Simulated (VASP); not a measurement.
# CdP2C (P1) in VASP: settings compared, part 2 of 2

VASP 6.6.1. The steps go on from the part before.

## 3. Single point, PBEsol

INCAR reads:

```
SYSTEM = CdP2C
PREC = Accurate
ENCUT = 520
EDIFF = 1E-6
ISMEAR = -1
SIGMA = 0.052
LREAL = Auto
LASPH = .True.
NELM = 60
ALGO = Normal
ISIF = 2
LWAVE = .False.
LCHARG = .False.
GGA = PS
NBANDS = 66
```

KPOINTS reads:

```
Automatic mesh
0
Gamma
  2 2 2
  0 0 0
```

POSCAR reads:

```
CdP2C
1.0
    6.6096883275      0.0000000000      0.0000000000
    0.0000000000      6.6096883275      0.0000000000
    0.0000000000      0.0000000000      5.9718372581
Cd P C
4 8 4
Direct
   -0.0115308009     -0.0122110145     -0.0244663399
    0.0108637498      0.5023678630     -0.0032249707
    0.5042770301     -0.0026300786      0.0300944236
    0.5106019880      0.4960521340     -0.0156293609
   -0.0093664023      0.2408596171      0.3522549107
    0.2667346647     -0.0231289272      0.6735263917
    0.0286889473      0.7727806134      0.3456358422
    0.2406872943      0.4802503299      0.6501379445
    0.4931076684      0.2516327424      0.3397472021
    0.7156686920      0.0388693063      0.6697553579
    0.4972502238      0.7287988119      0.3393823228
    0.7327232027      0.5494685710      0.6653712799
    0.2460990472      0.2126785607      0.5078211058
    0.2643935559      0.7562860384      0.4969515865
    0.7363388043      0.2850601884      0.5190766034
    0.7091378243      0.7977217289      0.5075888490
```

Potentials or basis: VASP PAW PBE potentials, release 64 (Cd, P, C).

Launch:

```sh
cat potpaw_PBE.64/Cd/POTCAR potpaw_PBE.64/P/POTCAR potpaw_PBE.64/C/POTCAR > POTCAR
mpirun -np 1 vasp_std > vasp.out
```

OUTCAR:

```text
SYSTEM = CdP2C
   PREC = Accurate
   ENCUT = 520
   EDIFF = 1E-6
   ISMEAR = -1
   LREAL = Auto
   LASPH = .True.
   NELM = 60
   ISIF = 2
   GGA = PS

 ion  position               nearest neighbor table
   1  0.988  0.988  0.976-   6 2.58  10 2.59   7 2.64   5 2.80   2 3.21   3 3.22   2 3.41   3 3.43

   2  0.011  0.502  0.997-   8 2.57  12 2.72   5 2.74   7 2.75   1 3.21   4 3.30   4 3.31   1 3.41

   3  0.504  0.997  0.030-   9 2.50  11 2.56  10 2.58   6 2.65   1 3.22   4 3.31   4 3.33   1 3.43

   4  0.511  0.496  0.984-  12 2.43  11 2.62   9 2.67   8 2.68   2 3.30   2 3.31   3 3.31   3 3.33

   5  0.991  0.241  0.352-  13 1.94  15 1.98   2 2.74   1 2.80   8 2.90  10 2.95
   6  0.267  0.977  0.674-  14 1.80  13 1.85   1 2.58   3 2.65   7 2.85
   7  0.029  0.773  0.346-  14 1.80  16 2.33   1 2.64   2 2.75   6 2.85
   8  0.241  0.480  0.650-  13 1.96  14 2.05   2 2.57   4 2.68   5 2.90   9 2.92
   9  0.493  0.252  0.340-  13 1.93  15 1.94   3 2.50   4 2.67  10 2.83   8 2.92
  10  0.716  0.039  0.670-  15 1.86  16 1.87   3 2.58   1 2.59   9 2.83   5 2.95
  11  0.497  0.729  0.339-  16 1.78  14 1.81   3 2.56   4 2.62  12 2.76
  12  0.733  0.549  0.665-  16 1.90  15 1.95   4 2.43   2 2.72  11 2.76
  13  0.246  0.213  0.508-   6 1.85   9 1.93   5 1.94   8 1.96
  14  0.264  0.756  0.497-   6 1.80   7 1.80  11 1.81   8 2.05
  15  0.736  0.285  0.519-  10 1.86   9 1.94  12 1.95   5 1.98
  16  0.709  0.798  0.508-  11 1.78  10 1.87  12 1.90   7 2.33

  LATTYP: Found a simple tetragonal cell.
 ALAT       =     6.6096883275
 C/A-ratio  =     0.9034975573

  Lattice vectors:

 A1 = (   6.6096883275,   0.0000000000,   0.0000000000)
 A2 = (   0.0000000000,   6.6096883275,   0.0000000000)
 A3 = (   0.0000000000,   0.0000000000,   5.9718372581)

Analysis of symmetry for initial positions (statically):
=====================================================================
 Subroutine PRICEL returns:
 Original cell was already a primitive cell.

 Routine SETGRP: Setting up the symmetry group for a
 simple tetragonal supercell.

 Subroutine GETGRP returns: Found  1 space group operations
[... 153 lines left out ...]
   GGA     = PS    functional components
   LHFCALC =     F    Hartree Fock is set to
   AEXX    =    0.0000 exact exchange contribution
   IVDW    =     0    specifies the selected vdW correction
   LEPSILON=     F    determine dielectric tensor
   LRPA    =     F    only Hartree local field effects (RPA)
 non-spin polarized calculation
  energy-cutoff  :      520.00
  volume of cell :      260.90
 maximum number of plane-waves:      7071
 NGX is ok and might be reduce to    50
   NGX = 25   NGY = 25   NGZ = 23

 number of electron     104.0000003 magnetization

 Free energy of the ion-electron system (eV)
  ---------------------------------------------------
  ext. energy  EPLUGINS =         0.00000000
  ---------------------------------------------------
  free energy    TOTEN  =       -79.56995379 eV

  energy without entropy =      -79.53744128  energy(sigma->0) =      -79.55369754

 E-fermi :   5.9525     XC(G=0): -10.7182

 val. band max:        5.9281793503   @ k =   0.0000   0.0000   0.0000
 cond. band min:       6.1336986318   @ k =   0.0000   0.0000   0.5000
 fundamental gap:      0.2055192815
 Fermi energy:         5.9524906169

 k-point     1 :       0.0000    0.0000    0.0000
  band No.  band energies     occupation
      1     -11.1013      2.00000
      2      -9.5507      2.00000
      3      -9.2252      2.00000
      4      -7.5240      2.00000
      5      -6.8978      2.00000
      6      -6.5073      2.00000
[... 525 lines left out ...]
     63       8.9848      0.00000
     64       9.1890      0.00000
 [bands above 64 left out]

------------------------ aborting loop because EDIFF is reached ----------------------------------------

  FORCE on cell =-STRESS in cart. coord.  units (eV):
  Direction    XX          YY          ZZ          XY          YZ          ZX
  --------------------------------------------------------------------------------------
  -------------------------------------------------------------------------------------
  Total        0.7674908     -3.1970211     -0.3880195      0.6194786      0.1516545     -3.5616461
  in kB        4.7131780    -19.6329771     -2.3828361      3.8042315      0.9313135    -21.8721472
  external PRESSURE =      -5.7675450 kB  Pullay stress =       0.0000000 kB

 VOLUME and BASIS-vectors are now :
 -----------------------------------------------------------------------------
  energy-cutoff  :      520.00
  volume of cell :      260.90
      direct lattice vectors                 reciprocal lattice vectors
     6.609688327  0.000000000  0.000000000     0.151293064  0.000000000  0.000000000
     0.000000000  6.609688327  0.000000000     0.000000000  0.151293064  0.000000000
     0.000000000  0.000000000  5.971837258     0.000000000  0.000000000  0.167452654

 POSITION                                       TOTAL-FORCE (eV/Angst)
 -----------------------------------------------------------------------------------
      6.53347      6.52898      5.82573         0.093691      0.086257      0.196458
      0.07181      3.32050      5.95258        -0.002254      0.040834      0.440555
      3.33311      6.59230      0.17972        -0.155852     -0.189269     -0.203938
      3.37492      3.27875      5.87850        -0.740480     -0.161765      0.595859
      6.54778      1.59201      2.10361        -0.109727     -0.105069     -0.761848
      1.76303      6.45681      4.02219        -0.203771      0.363818      1.076385
[... 8 lines left out ...]
      4.86697      1.88416      3.09984        -0.306218     -0.154307     -0.776663
      4.68718      5.27269      3.03124         0.705351     -0.555385      0.896436
 -----------------------------------------------------------------------------------
    total drift:                                0.001894     -0.012953      0.016805

  FREE ENERGIE OF THE ION-ELECTRON SYSTEM (eV)
  ---------------------------------------------------
  free  energy   TOTEN  =       -79.5699537944 eV

  energy  without entropy=      -79.5374412803  energy(sigma->0) =      -79.55369754
```

OSZICAR:

```text
N       E                     dE             d eps       ncg     rms          rms(c)
DAV:   1     0.638936769359E+03    0.63894E+03   -0.49656E+04  1056   0.146E+03
DAV:   2    -0.342214227844E+02   -0.67316E+03   -0.64785E+03  1168   0.337E+02
DAV:   3    -0.843592298177E+02   -0.50138E+02   -0.49105E+02  1272   0.876E+01
DAV:   4    -0.857370880757E+02   -0.13779E+01   -0.13626E+01  1264   0.133E+01
DAV:   5    -0.857779155093E+02   -0.40827E-01   -0.40764E-01  1296   0.223E+00    0.226E+01
DAV:   6    -0.792502877564E+02    0.65276E+01   -0.23362E+01  1646   0.316E+01    0.154E+01
DAV:   7    -0.797257503663E+02   -0.47546E+00   -0.78177E+00  1216   0.947E+00    0.803E+00
DAV:   8    -0.796070812664E+02    0.11867E+00   -0.11543E+00  1288   0.400E+00    0.259E+00
DAV:   9    -0.795711784710E+02    0.35903E-01   -0.24912E-01  1248   0.226E+00    0.596E-01
DAV:  10    -0.795698914122E+02    0.12871E-02   -0.45281E-02  1256   0.723E-01    0.329E-01
DAV:  11    -0.795699663761E+02   -0.74964E-04   -0.43620E-03  1200   0.231E-01    0.192E-01
DAV:  12    -0.795699559503E+02    0.10426E-04   -0.36690E-04  1296   0.789E-02    0.972E-02
DAV:  13    -0.795699551778E+02    0.77257E-06   -0.58177E-05  1272   0.306E-02    0.253E-02
DAV:  14    -0.795699533965E+02    0.17812E-05   -0.21936E-05  1248   0.185E-02    0.982E-03
DAV:  15    -0.795699537944E+02   -0.39786E-06   -0.42243E-06  1104   0.764E-03
   1 F= -.79569954E+02 E0= -.79553698E+02  d E =-.325125E-01
```

stdout:

```text
POSCAR found type information on POSCAR CdP C
 POSCAR found :  3 types and      16 ions
 scaLAPACK will be used
 -----------------------------------------------------------------------------
|                                                                             |
|                                                                             |
|     You enforced a specific xc type in the INCAR file but a different       |
|     I HOPE YOU KNOW WHAT YOU ARE DOING!                                     |
|                                                                             |
 -----------------------------------------------------------------------------

 LDA part: xc-table for (Slater+PW92), standard interpolation
 POSCAR, INCAR and KPOINTS ok, starting setup
 FFT: planning ... GRIDC
 FFT: planning ... GRID_SOFT
 FFT: planning ... GRID
 WAVECAR not read
 entering main loop
```

Run time: 1.8 min. Hardware: 1 thread of Intel Xeon 6975P-C (Granite Rapids), shared host; peak memory 0.38 GiB.

Results:

```yaml
Free_energy: -79.5700 eV
Pressure: -0.6 GPa
Largest_force: 1.580 eV/Å
Band_gap_on_the_k_mesh: zero (filled and empty bands touch)
```

Forces on the atoms (eV/Å):
```
Cd   0.094  0.086  0.196
Cd  -0.002  0.041  0.441
Cd  -0.156 -0.189 -0.204
Cd  -0.740 -0.162  0.596
P   -0.110 -0.105 -0.762
P   -0.204  0.364  1.076
P   -0.987  0.165 -1.023
P   -0.073 -0.737  0.490
P    0.206  0.283  0.079
P   -0.052 -0.107  0.205
P    0.904  0.124 -1.289
P    0.540  0.384 -0.071
C    0.257  0.793 -0.138
C   -0.076 -0.231  0.285
C   -0.306 -0.154 -0.777
C    0.705 -0.555  0.896
```

Caveat: the k points lie up to 0.53 Å⁻¹ apart; the PAW data sets were made with another functional, which shifts forces and pressure a little.

## 4. Single point, PBE

INCAR reads:

```
SYSTEM = CdP2C
PREC     = Accurate       ! precision mode
ENCUT    = 520            ! plane-wave cutoff, eV
EDIFF    = 1E-6           ! SCF threshold, eV
ISMEAR   = -1             ! smearing method
SIGMA    = 0.112          ! smearing width, eV
LREAL    = Auto         
LASPH    = .TRUE.         ! aspherical terms in the spheres
NELM     = 80             ! most SCF steps
ALGO     = Normal         ! electronic algorithm
ISIF     = 2              ! what is computed and relaxed
LWAVE    = .FALSE.        ! write WAVECAR
LCHARG   = .FALSE.        ! write CHGCAR
GGA      = PE             ! functional
NBANDS   = 66             ! bands
```

KPOINTS reads:

```
regular mesh
0
G
  2 2 2
  0 0 0
```

POSCAR reads:

```
CdP2C
1.0
    6.6096883275      0.0000000000      0.0000000000
    0.0000000000      6.6096883275      0.0000000000
    0.0000000000      0.0000000000      5.9718372581
Cd P C
4 8 4
Direct
   -0.0133242289     -0.0196322419     -0.0002709384
   -0.0076837208      0.5045968637     -0.0006410088
    0.5116227623      0.0075271325     -0.0059430622
    0.5025351931      0.5053425872     -0.0148607533
    0.0024399032      0.2472991038      0.3209844671
    0.2496877187      0.0229287665      0.6953528404
    0.0203988438      0.7366315564      0.3252615428
    0.2483716204      0.5088359441      0.6860200342
    0.4954915932      0.2422316939      0.3469575460
    0.7589185377     -0.0139112460      0.6937357501
    0.4849021378      0.7612986802      0.3269973570
    0.7655736170      0.4772684949      0.6806759502
    0.2385321246      0.2501827496      0.5005595214
    0.2280065149      0.7548486030      0.5092911726
    0.7563173560      0.2564458286      0.5078083794
    0.7747640655      0.8037073364      0.4896352452
```

Launch:

```sh
cat potpaw_PBE.64/Cd/POTCAR potpaw_PBE.64/P/POTCAR potpaw_PBE.64/C/POTCAR > POTCAR
mpirun -np 1 vasp_std > vasp.out
```

Run time: 1.8 min. Hardware: 1 thread of Intel Xeon 6975P-C (Granite Rapids), shared host; peak memory 0.37 GiB.

The run converged. Its results:

| Quantity | Value |
| --- | --- |
| Free energy | -71.5856 eV |
| Pressure | 3.8 GPa |
| Largest force | 2.568 eV/Å |
| Band gap on the k mesh | zero (band 52 reaches 6.19 eV, above the bottom of band 53 at 6.15 eV) |

Forces on the atoms (eV/Å):
```
Cd   0.947  0.298  1.186
Cd   0.325 -0.545  0.439
Cd  -0.535  0.134  0.880
Cd   0.228 -0.215  1.200
P   -0.614 -0.345  0.729
P   -0.428  0.131 -1.399
P   -2.157  1.051  0.915
P   -0.453  0.458 -1.541
P    0.251  0.404 -0.434
P    0.156  0.802 -2.177
P    0.791 -0.163  0.857
P   -0.387  0.690 -1.174
C   -0.020  0.135  0.703
C    1.635  0.014  0.715
C    0.386 -0.963  0.072
C   -0.126 -1.890 -0.971
```

Stress tensor (GPa, compression positive):
```
4.86 0.96 2.49
0.96 3.20 0.45
2.49 0.45 3.23
```

Levels at points of the mesh, in eV from the Fermi level:
| k point | band 49 | band 50 | band 51 | band 52 | band 53 | band 54 | band 55 | band 56 |
| --- | --- | --- | --- | --- | --- | --- | --- | --- |
| (0.00, 0.00, 0.00) | -1.35 | -0.55 | -0.08 | 0.02 | 0.25 | 0.33 | 0.64 | 0.76 |
| (0.50, 0.00, 0.00) | -1.92 | -1.64 | -0.79 | -0.44 | 0.32 | 0.54 | 0.80 | 0.90 |
| (0.00, 0.50, 0.00) | -1.77 | -1.58 | -0.56 | -0.41 | 0.27 | 0.40 | 0.56 | 0.79 |
| (0.50, 0.50, 0.00) | -1.56 | -1.30 | -1.16 | -0.92 | 0.28 | 0.39 | 0.70 | 1.06 |
| (0.00, 0.00, 0.50) | -1.04 | -0.90 | -0.64 | -0.57 | -0.02 | 0.06 | 0.41 | 0.44 |
| (0.50, 0.00, 0.50) | -1.89 | -1.49 | -0.51 | -0.14 | 0.32 | 0.35 | 0.38 | 0.65 |
| (0.00, 0.50, 0.50) | -1.82 | -1.54 | -0.18 | -0.01 | 0.16 | 0.30 | 0.54 | 0.77 |
| (0.50, 0.50, 0.50) | -1.35 | -1.16 | -0.99 | -0.63 | 0.44 | 0.73 | 0.96 | 0.98 |

Caveat: the k points lie up to 0.53 Å⁻¹ apart; forces of over 1 eV/Å act on the atoms, so gaps and moduli don't describe the material at rest.

## 5. Single point, PBE

INCAR reads:

```
SYSTEM = CdP2C
PREC = Accurate
ENCUT = 520
EDIFF = 1E-6
ISMEAR = -1
SIGMA = 0.112
LREAL = Auto
LASPH = .True.
NELM = 100
ALGO = Normal
ISIF = 2
LWAVE = .False.
LCHARG = .False.
GGA = PE
NBANDS = 66
```

KPOINTS reads:

```
regular mesh
0
Gamma
  2 2 2
  0 0 0
```

POSCAR reads:

```
CdP2C
1.0
    6.6096883275      0.0000000000      0.0000000000
    0.0000000000      6.6096883275      0.0000000000
    0.0000000000      0.0000000000      5.9718372581
Cd P C
4 8 4
Direct
   -0.0185571534     -0.0290331390      0.0016738567
   -0.0110341058      0.5060221956     -0.0001569031
    0.5166470537      0.0115214207     -0.0073716007
    0.5041759664      0.5076523784     -0.0201408704
   -0.0000627866      0.2439134676      0.3235051319
    0.2468238923      0.0349594396      0.6961656556
    0.0173469601      0.7361949246      0.3302698843
    0.2448770532      0.5156836194      0.6813643480
    0.4949656985      0.2408820085      0.3548033726
    0.7645392263     -0.0162258785      0.6890387032
    0.4823525471      0.7661512539      0.3337885669
    0.7711505819      0.4696316749      0.6753244983
    0.2321286457      0.2526618378      0.5139532220
    0.2437013548      0.7586651218      0.5284743813
    0.7654772433      0.2455816250      0.5145793275
    0.7840422639      0.8017217662      0.4690030687
```

Launch:

```sh
cat potpaw_PBE.64/Cd/POTCAR potpaw_PBE.64/P/POTCAR potpaw_PBE.64/C/POTCAR > POTCAR
mpirun -np 1 vasp_std > vasp.out
```

Run time: 1.9 min. Hardware: 1 thread of Intel Xeon 6975P-C (Granite Rapids), shared host; peak memory 0.37 GiB.

Results (log left out):

| Property | Result |
| --- | --- |
| Free energy | -71.7897 eV |
| Pressure | 3.7 GPa |
| Largest force | 2.963 eV/Å |

Forces on the atoms (eV/Å):
```
Cd   1.142  0.431  1.162
Cd   0.374 -0.552  0.588
Cd  -0.680  0.190  0.752
Cd   0.170 -0.240  1.153
P   -0.168 -0.280  0.552
P   -0.316 -0.559 -0.381
P   -0.343  0.899  1.244
P   -0.257  0.166 -0.478
P    0.036  0.353 -0.540
P    0.052 -0.061 -2.962
P    1.041 -0.290  0.386
P   -0.522  0.960 -0.590
C    0.052  0.357 -0.463
C    0.079  0.520 -0.978
C    0.236 -1.342 -0.139
C   -0.894 -0.551  0.696
```

Stress tensor (GPa, compression positive):
```
 3.37  0.83  1.66
 0.83  4.17 -0.77
 1.66 -0.77  3.49
```

Levels at points of the mesh, in eV from the Fermi level:
| k point | band 48 | band 49 | band 50 | band 51 | band 52 | band 53 | band 54 | band 55 | band 56 | band 57 |
| --- | --- | --- | --- | --- | --- | --- | --- | --- | --- | --- |
| (0.00, 0.00, 0.00) | -1.85 | -1.34 | -0.60 | -0.20 | -0.09 | 0.33 | 0.43 | 0.73 | 0.88 | 1.00 |
| (0.50, 0.00, 0.00) | -1.80 | -1.76 | -1.47 | -0.85 | -0.53 | 0.17 | 0.67 | 0.93 | 1.06 | 1.20 |
| (0.00, 0.50, 0.00) | -1.81 | -1.61 | -1.36 | -0.61 | -0.37 | 0.22 | 0.47 | 0.68 | 0.84 | 1.61 |
| (0.50, 0.50, 0.00) | -2.40 | -1.45 | -1.14 | -0.97 | -0.62 | 0.15 | 0.37 | 0.85 | 1.33 | 1.72 |
| (0.00, 0.00, 0.50) | -2.14 | -1.01 | -0.90 | -0.69 | -0.54 | 0.10 | 0.15 | 0.47 | 0.61 | 0.90 |
| (0.50, 0.00, 0.50) | -1.97 | -1.77 | -1.29 | -0.50 | -0.36 | 0.41 | 0.47 | 0.61 | 0.87 | 1.13 |
| (0.00, 0.50, 0.50) | -1.99 | -1.70 | -1.33 | -0.24 | 0.07 | 0.28 | 0.46 | 0.54 | 0.80 | 0.98 |
| (0.50, 0.50, 0.50) | -2.28 | -1.33 | -1.02 | -0.80 | -0.35 | 0.38 | 0.69 | 1.03 | 1.12 | 1.32 |

Caveat: the k points lie up to 0.53 Å⁻¹ apart; forces of over 1 eV/Å act on the atoms, so gaps and moduli don't describe the material at rest.
